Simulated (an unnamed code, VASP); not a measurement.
# Two plane-wave programs on WSeS

Contents of INCAR:

```
ALGO = Normal
DIPOL = 0.5 0.5 0.625
EDIFF = 1E-6
ENCUT = 400
GGA = PS
GGA_COMPAT = F
IDIPOL = 3
ISIF = 2
ISMEAR = 0
IVDW = 13
LASPH = T
LCHARG = F
LDIPOL = T
LREAL = F
LWAVE = F
NBANDS = 20
NELM = 120
NELMDL = -8
PREC = Accurate
SIGMA = 0.04
```

The input KPOINTS:

```
k-points
0
Gamma
  12 12 1
```

POSCAR

```
WSeS
1.0
    3.1601062658      0.0000000000      0.0000000000
   -1.5800531329      2.7367323049      0.0000000000
    0.0000000000      0.0000000000     24.5400000000
Se W S
1 1 1
Direct
    0.3333333333      0.6666666667      0.5569400091
    0.6666666667      0.3333333333      0.6271401681
    0.3333333333      0.6666666667      0.6902370211
```

Input for the unnamed code:

```yaml
crystal:
  lattice:
    - [3.1601062658, 0.0, 0.0]
    - [-1.5800531329, 2.7367323049, 0.0]
    - [0.0, 0.0, 24.54]
  atoms:
    - { symbol: Se, position: [0.3333333333, 0.6666666667, 0.5569400091] }
    - { symbol: W, position: [0.6666666667, 0.3333333333, 0.6271401681] }
    - { symbol: S, position: [0.3333333333, 0.6666666667, 0.6902370211] }
basis:
  ecutwfc: 420
kpoints:
  mp_grid: { grid: [12, 12, 1] }
hamiltonian:
  xc: pbesol
  dispersion: d4
  pseudopotentials: { kind: paw, paw: { folder: soft_1 } }
scf:
  occupations: { method: gaussian, width: 0.04 }
  n_extra_bands: 7
  max_iter: 160
output:
  forces: true
  eigenvalues: true
efield:
  axis: 3
  dipole_correction: true
```

Alike in both runs: task single point; functional PBEsol; dispersion D4; k mesh 12 × 12 × 1; occupations gaussian, width 0.04 eV; no spin polarisation.

```csv
,VASP,unnamed code
version,VASP 6.6.1,unnamed code
potentials or method,"VASP PAW PBE potentials, release 64 (Se, W_sv, S), cutoff 400 eV","scalar-relativistic, plane waves, PAW"
valence electrons in the cell,26,36
```

```csv
,VASP,unnamed code,unnamed code less VASP
gap on the k mesh at the Fermi level (eV),1.75,1.75,-0.001
least direct gap on the mesh (eV),2.05,2.05,+0.001
rms of the force components (eV/Å),0.022,0.007,-0.0149
```

VASP's potentials were made for PBE, not for PBEsol, and the unnamed code warns of the same on its side. Atom by atom the forces differ by 0.026 eV/Å (rms over components). VASP's potentials hold 26 valence electrons a cell and the unnamed code's 36, so a difference there can come from the potentials and not from the codes.

Spin-orbit coupling is off throughout.

Run times:

- unnamed code: 5.2 s of wall time on 2 threads of an Arm Neoverse V2, started by `dft run input.yaml --threads 2 --pin off --max-ram 5120MiB --backend cpu --events-out ev --progress --plain --runs-dir out`.

Each time is that of a single run on a shared host, so it is rough. A time includes anything else that the run computed. The unnamed code was a development build.
